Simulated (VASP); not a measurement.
Crystal: CsBr.

```
Cs Br
1.0
     0.00000    3.51427    3.51427
     3.51427    0.00000    3.51427
     3.51427    3.51427    0.00000
Cs Br
1 1
Cartesian
  0.0000 0.0000 0.0000
  3.5143 3.5143 3.5143
```

Base run:

| Property | Result |
| --- | --- |
| Program | VASP 6.6.1 |
| Functional | PBE |
| Dispersion | D3(BJ) |
| Potentials or basis | VASP PAW PBE potentials, release 64 (Cs_sv, Br) |
| Cutoff | 500 eV |
| k mesh | 5 × 5 × 5 |
| Occupations | fermi-dirac, width 0.0453 eV |
| Spin | no spin polarisation |

Its results: band gap on the k mesh 4.65 eV; pressure 1.6 GPa.

Question: The run is repeated on the same cell with these changes: dispersion from D3(BJ) to none; further incar settings from ALGO = Normal; EDIFF = 1e-06; NBANDS = 15; ISYM = 0 to ALGO = Normal; EDIFF = 1e-06; NBANDS = 15. What comes out?

Answer: Band gap on the k mesh 4.65 eV; pressure 2.3 GPa.

Caveats: spin-orbit coupling is left out, which moves the levels of the heavy elements; an odd mesh through Γ misses points on the zone boundary, where band edges can lie; three body term missing (at least some runs).

Wall time of the runs with 2 atoms in the input: PBE single point, 10 s; PBE+D3(BJ) single point, 45 s. They ran on one MPI rank of Intel Xeon Platinum 8375C (Ice Lake). Launch command: `mpirun -np 1 vasp_std > vasp.out`. Each time covers all that its run computed. The hosts were shared, so the times are rough.
